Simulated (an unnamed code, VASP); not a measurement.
# Ta in VASP and in the unnamed code

INCAR

```
SYSTEM = Ta
  ALGO = Normal
  EDIFF = 1E-6
  EDIFFG = -0.04
  ENCUT = 600
  GGA = PS
  IBRION = 2
  ISIF = 3
  ISMEAR = 0
  LASPH = .TRUE.
  LCHARG = .FALSE.
  LREAL = .FALSE.
  LWAVE = .FALSE.
  NELM = 80
  NSW = 90
  PREC = Accurate
  SIGMA = 0.1
```

KPOINTS

```
k-points
0
G
  6 6 4
  0 0 0
```

Contents of POSCAR:

```
Ta
1.0
    3.7480347416      0.0000000000      0.0000000000
   -1.8740173708      3.2458933005      0.0000000000
    0.0000000000      0.0000000000      6.1842573236
Ta
4
Direct
    0.3333333333      0.6666666667      0.4375000000
    0.6666666667      0.3333333333      0.9375000000
    0.6666666667      0.3333333333      0.5625000000
    0.3333333333      0.6666666667      0.0625000000
```

Input for the unnamed code:

```yaml
crystal:
  lattice:
    - [3.7480347416, 0.0, 0.0]
    - [-1.8740173708, 3.2458933005, 0.0]
    - [0.0, 0.0, 6.1842573236]
  atoms:
    - { symbol: Ta, position: [0.3333333333, 0.6666666667, 0.4375] }
    - { symbol: Ta, position: [0.6666666667, 0.3333333333, 0.9375] }
    - { symbol: Ta, position: [0.6666666667, 0.3333333333, 0.5625] }
    - { symbol: Ta, position: [0.3333333333, 0.6666666667, 0.0625] }
basis:
  ecutwfc: 420
kpoints:
  mp_grid: { grid: [6, 6, 4] }
hamiltonian:
  xc: pbesol
scf:
  occupations: { method: gaussian, width: 0.1 }
  lower_state_search: "off"
output:
  forces: true
  stress: true
  eigenvalues: true
relax:
  adjacent_minimum: "off"
  f_tol: 0.04
  max_steps: 70
  cell: { stress_tol: 0.4 }
```

Alike in both runs: task relaxation of cell and atoms; functional PBEsol; k mesh 6 × 6 × 4; occupations gaussian, width 0.1 eV; no spin polarisation.

|  | VASP | unnamed code |
| --- | --- | --- |
| version | VASP 6.6.1 | unnamed code |
| potentials or method | VASP PAW PBE potentials, release 64 (Ta_pv), cutoff 600 eV | scalar-relativistic, plane waves, PAW |
| valence electrons in the cell | 44 | 52 |

```csv
,VASP,unnamed code,unnamed code less VASP
"gap on the k mesh at the Fermi level, each at its own relaxed structure (eV)",none,none,-
relaxed volume (Å³/atom),24.16,24.10,-0.058
relaxed cell length with the largest relative difference (Å),5.349,5.340,-0.0094
```

VASP's potentials were made for PBE, not for PBEsol. A gap of «none» marks a metal or a gap that the smearing closes. VASP's potentials hold 44 valence electrons a cell and the unnamed code's 52, so a difference there can come from the potentials and not from the codes.

Neither program's run includes spin-orbit coupling. Noted on VASP's run: the volume moved by over 15 %.
